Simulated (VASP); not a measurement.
# Ag (Fm-3m) in VASP: single point with PBEsol

Aim: the single point of Ag with PBEsol.

Everything below comes from runs of VASP 6.6.1. Logs are shortened: lines on timing, memory, paths and dates and some standing lists are left out, and cuts for length are marked.

## (1) The cell of the first run

It takes space group Fm-3m (No. 225, cubic). Conventional cell: a = 4.055 Å, b = 4.055 Å, c = 4.055 Å, α = 90.00°, β = 90.00°, γ = 90.00°. Within 3.8 Å of Ag (site symmetry m-3m) lie 12 Ag at 2.87 Å.

## (2) Single point, PBEsol

File INCAR:

```
SYSTEM = Ag
  PREC = Accurate
  ENCUT = 500
  EDIFF = 1E-6
  ISMEAR = 0
  SIGMA = 0.1
  LREAL = .False.
  LASPH = .True.
  NELM = 120
  ALGO = Normal
  ISIF = 2
  LWAVE = .False.
  LCHARG = .False.
  GGA = PS
  NBANDS = 12
  GGA_COMPAT = .False.
```

File KPOINTS:

```
regular mesh
0
Gamma
  18 18 18
  0 0 0
```

File POSCAR:

```
Ag
1.0
    0.0000000000      2.0274378960      2.0274378960
    2.0274378960      0.0000000000      2.0274378960
    2.0274378960      2.0274378960      0.0000000000
Ag
1
Direct
    0.0000000000      0.0000000000      0.0000000000
```

Potentials or basis: VASP PAW PBE potentials, release 64 (Ag).

Command:

```console
cat potpaw_PBE.64/Ag/POTCAR > POTCAR
mpirun -np 1 vasp_std > vasp.out
```

OUTCAR:

```text
SYSTEM = Ag
   PREC = Accurate
   ENCUT = 500
   EDIFF = 1E-6
   ISMEAR = 0
   LREAL = .False.
   LASPH = .True.
   NELM = 120
   ISIF = 2
   GGA = PS

 ion  position               nearest neighbor table
   1  0.000  0.000  0.000-

  LATTYP: Found a face centered cubic cell.
 ALAT       =     4.0548757920

  Lattice vectors:

 A1 = (   0.0000000000,   2.0274378960,   2.0274378960)
 A2 = (   2.0274378960,   0.0000000000,   2.0274378960)
 A3 = (   2.0274378960,   2.0274378960,   0.0000000000)

Analysis of symmetry for initial positions (statically):
=====================================================================
 Subroutine PRICEL returns:
 Original cell was already a primitive cell.

 Routine SETGRP: Setting up the symmetry group for a
 face centered cubic supercell.

 Subroutine GETGRP returns: Found 48 space group operations
 (whereof 48 operations were pure point group operations)
 out of a pool of 48 trial point group operations.

The static configuration has the point symmetry O_h .

Analysis of symmetry for dynamics (positions and initial velocities):
=====================================================================
 Subroutine PRICEL returns:
 Original cell was already a primitive cell.

 Routine SETGRP: Setting up the symmetry group for a
 face centered cubic supercell.

 Subroutine GETGRP returns: Found 48 space group operations
 (whereof 48 operations were pure point group operations)
 out of a pool of 48 trial point group operations.

The dynamic configuration has the point symmetry O_h .

 Subroutine INISYM returns: Found 48 space group operations
 (whereof 48 operations are pure point group operations),
 and found     1 'primitive' translations

----------------------------------------------------------------------------------------

                                     Primitive cell

  volume of cell :      16.6676

  direct lattice vectors                    reciprocal lattice vectors
     0.000000000  2.027437896  2.027437896    -0.246616679  0.246616679  0.246616679
     2.027437896  0.000000000  2.027437896     0.246616679 -0.246616679  0.246616679
     2.027437896  2.027437896  0.000000000     0.246616679  0.246616679 -0.246616679

  length of vectors
     2.867230169  2.867230169  2.867230169     0.427152617  0.427152617  0.427152617

  position of ions in fractional coordinates (direct lattice)
     0.000000000  0.000000000  0.000000000

  ion indices of the primitive-cell ions
   primitive index   ion index
                 1           1

[... 81 lines left out ...]
   PSTRESS=    0.0 pullay stress
   NELECT =      11.0000    total number of electrons
   NUPDOWN=      -1.0000    fix difference up-down
   EMIN   =  10.00;   EMAX   =-10.00  energy-range for DOS
   EFERMI =   0.00;   METHOD = LEGACY
   ISMEAR =     0;   SIGMA  =   0.10  broadening in eV -4-tet -1-fermi 0-gaus
   EFERMI_NEDOS =   21; number of points for ismear=-14 and -15
   IALGO  =     38    algorithm
   IMIX   =      4    mixing-type and parameters
     AMIX     =   0.40;   BMIX     =  1.00
     AMIX_MAG =   1.60;   BMIX_MAG =  1.00
  volume/ion in A,a.u.               =      16.67       112.48
  Fermi-wavevector in a.u.,A,eV,Ry     =   1.425328  2.693479 27.641053  2.031560
  Thomas-Fermi vector in A             =   2.545724
   LORBIT       =      0    0 simple, 1 ext, 2 COOP (PROOUT), +10 PAW based schemes
   GGA     = PS    functional components
   LHFCALC =     F    Hartree Fock is set to
   AEXX    =    0.0000 exact exchange contribution
   IVDW    =     0    specifies the selected vdW correction
   LEPSILON=     F    determine dielectric tensor
   LRPA    =     F    only Hartree local field effects (RPA)
 non-spin polarized calculation
 Gauss-broadening in eV      SIGMA  =   0.10
  energy-cutoff  :      500.00
  volume of cell :       16.67
 maximum number of plane-waves:       444
 NGX is ok and might be reduce to    24

 number of electron      11.0000001 magnetization

 Free energy of the ion-electron system (eV)
  ---------------------------------------------------
  ext. energy  EPLUGINS =         0.00000000
  ---------------------------------------------------
  free energy    TOTEN  =        -3.31207991 eV

  energy without entropy =       -3.31111010  energy(sigma->0) =       -3.31159501

 E-fermi :   8.5020     XC(G=0): -12.5480

 val. band max:        8.4584274400   @ k =   0.5000   0.1667   0.0556
 cond. band min:       8.6487543357   @ k =   0.5000   0.3333   0.1111
 fundamental gap:      0.1903268957
 Fermi energy:         8.5019587152

 k-point     1 :       0.0000    0.0000    0.0000
  band No.  band energies     occupation
      1       0.5509      2.00000
      2       3.6981      2.00000
      3       3.6981      2.00000
      4       3.6981      2.00000
      5       4.7879      2.00000
      6       4.7879      2.00000
      7      24.5837      0.00000
      8      28.2910      0.00000
      9      28.2910      0.00000
     10      28.2910      0.00000
     11      33.1681      0.00000
     12      34.4461      0.00000
[... 331 lines left out ...]
 k-point    24 :      -0.2222    0.0556    0.0000
  band No.  band energies     occupation
      1       2.0123      2.00000
      2       3.6815      2.00000
      3       3.9545      2.00000
      4       3.9639      2.00000
      5       4.7343      2.00000
      6       5.1129      2.00000
      7      20.2547      0.00000
      8      24.8780      0.00000
      9      27.3761      0.00000
     10      30.0206      0.00000
     11      30.4920      0.00000
     12      31.5388      0.00000

 [... further k-points ...]

------------------------ aborting loop because EDIFF is reached ----------------------------------------

  FORCE on cell =-STRESS in cart. coord.  units (eV):
  Direction    XX          YY          ZZ          XY          YZ          ZX
  --------------------------------------------------------------------------------------
  -------------------------------------------------------------------------------------
  Total       -0.0230117     -0.0230117     -0.0230117      0.0000000     -0.0000000     -0.0000000
  in kB       -2.2120123     -2.2120123     -2.2120123      0.0000000     -0.0000000     -0.0000000
  external PRESSURE =      -2.2120123 kB  Pullay stress =       0.0000000 kB

 VOLUME and BASIS-vectors are now :
 -----------------------------------------------------------------------------
  energy-cutoff  :      500.00
  volume of cell :       16.67
      direct lattice vectors                 reciprocal lattice vectors
     0.000000000  2.027437896  2.027437896    -0.246616679  0.246616679  0.246616679
     2.027437896  0.000000000  2.027437896     0.246616679 -0.246616679  0.246616679
     2.027437896  2.027437896  0.000000000     0.246616679  0.246616679 -0.246616679

 POSITION                                       TOTAL-FORCE (eV/Angst)
 -----------------------------------------------------------------------------------
      0.00000      0.00000      0.00000         0.000000      0.000000      0.000000
 -----------------------------------------------------------------------------------
    total drift:                               -0.000000      0.000000      0.000000

  FREE ENERGIE OF THE ION-ELECTRON SYSTEM (eV)
  ---------------------------------------------------
  free  energy   TOTEN  =        -3.3120799147 eV

  energy  without entropy=       -3.3111100978  energy(sigma->0) =       -3.31159501
```

OSZICAR:

```text
N       E                     dE             d eps       ncg     rms          rms(c)
DAV:   1     0.502977758926E+02    0.50298E+02   -0.53992E+03  4760   0.804E+02
DAV:   2    -0.288779854097E+01   -0.53186E+02   -0.50665E+02  5448   0.192E+02
DAV:   3    -0.366671156400E+01   -0.77891E+00   -0.77840E+00  5512   0.245E+01
DAV:   4    -0.366899382743E+01   -0.22823E-02   -0.22822E-02  5432   0.138E+00
DAV:   5    -0.366901128911E+01   -0.17462E-04   -0.17461E-04  5496   0.108E-01    0.589E+00
DAV:   6    -0.332712655668E+01    0.34188E+00   -0.13659E+00  5084   0.104E+01    0.350E+00
DAV:   7    -0.331630545088E+01    0.10821E-01   -0.12141E-02  5444   0.102E+00    0.198E+00
DAV:   8    -0.331207063359E+01    0.42348E-02   -0.76748E-04  5412   0.187E-01    0.105E-01
DAV:   9    -0.331207850836E+01   -0.78748E-05   -0.11293E-05  5412   0.248E-02    0.211E-02
DAV:  10    -0.331208014261E+01   -0.16343E-05   -0.25195E-06  5484   0.126E-02    0.454E-03
DAV:  11    -0.331207991467E+01    0.22794E-06   -0.84649E-08  2872   0.244E-03
   1 F= -.33120799E+01 E0= -.33115950E+01  d E =-.969817E-03
```

Wall time 32 s (1 thread of Intel Xeon 8481C, shared host); peak memory 0.17 GiB.

Results:

```yaml
Free_energy: -3.3121 eV
Pressure: -0.2 GPa
Band_gap_on_the_k_mesh: zero (an odd number of electrons rules out a gap without spin polarisation)
```

Levels at points of the mesh, in eV from the Fermi level:
```
           k point  band 3  band 4  band 5  band 6  band 7  band 8  band 9  band 10
(0.00, 0.00, 0.00)   -4.80   -4.80   -3.71   -3.71   16.08   19.79   19.79    19.79
(0.50, 0.00, 0.00)   -4.83   -2.88   -2.88   -0.47    3.76   15.32   18.09    18.09
(0.50, 0.50, 0.00)   -2.91   -2.67   -2.67    1.57    6.95   10.77   10.77    17.48
```

Caveat: the PAW data sets were made with another functional, which shifts forces and pressure a little.

The gap in the log of VASP goes by the Fermi energy; the results here count the filled bands.